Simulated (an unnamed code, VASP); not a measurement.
Two plane-wave programs on Ti6Si16Ge

```
Ge Si Ti
1.0
     0.00000    4.14906    4.35194
     4.79987    0.00000    8.70388
     4.79987    8.29812    0.00000
Ge Si Ti
1 16 6
Direct
  0.76995 0.36504 0.36502
  0.85170 0.06506 0.42840
  0.16113 0.42624 0.06615
  0.05098 0.20889 0.03750
  0.45379 0.03556 0.21164
  0.82326 0.08791 0.92751
  0.15846 0.42167 0.57582
  0.12332 0.19519 0.53802
  0.40264 0.04501 0.70774
  0.84653 0.57349 0.42504
  0.14522 0.92493 0.09039
  0.09027 0.70558 0.04752
  0.40916 0.53576 0.19727
  0.82782 0.58384 0.92251
  0.15834 0.92029 0.58604
  0.05922 0.72394 0.55332
  0.38558 0.55085 0.72621
  0.49855 0.24910 0.75230
  0.75340 0.37616 0.86807
  0.49735 0.75000 0.25158
  0.75685 0.86587 0.37868
  0.49934 0.74886 0.75138
  0.73581 0.88069 0.88307
```

Alike in both runs: functional PBE; k mesh 5 × 3 × 3; occupations fermi-dirac, width 0.5 eV; no spin polarisation.

The unnamed code relaxed the structure, and its values are those at the end. VASP's run is a single point on that final structure, the one shown.

|  | VASP | unnamed code |
| --- | --- | --- |
| version | VASP 6.6.1 | unnamed code |
| potentials or method | VASP PAW PBE potentials, release 64 (Ge_d, Si, Ti_sv), cutoff 410 eV | plane-wave PAW DFT |
| valence electrons in the cell | 150 | 150 |

|  | VASP | unnamed code | unnamed code less VASP |
| --- | --- | --- | --- |
| rms of the force components (eV/Å) | 0.003 | 0.003 | -0.0001 |

The functional is the same, so the differences come from potentials, cutoffs and numerics.

Run times:

- unnamed code: 140 s of wall time on 4 threads of an Arm Neoverse V1, started by `dft run input.yaml --threads 4 --pin off --max-ram 9420MiB --backend cpu --events-out ev --progress --plain --runs-dir out`.

Each time is that of a single run on a host shared with other jobs, which can slow it. The unnamed code's time covers its whole relaxation, of 5 steps. The unnamed code was a development build. These times show the scale of the cost.
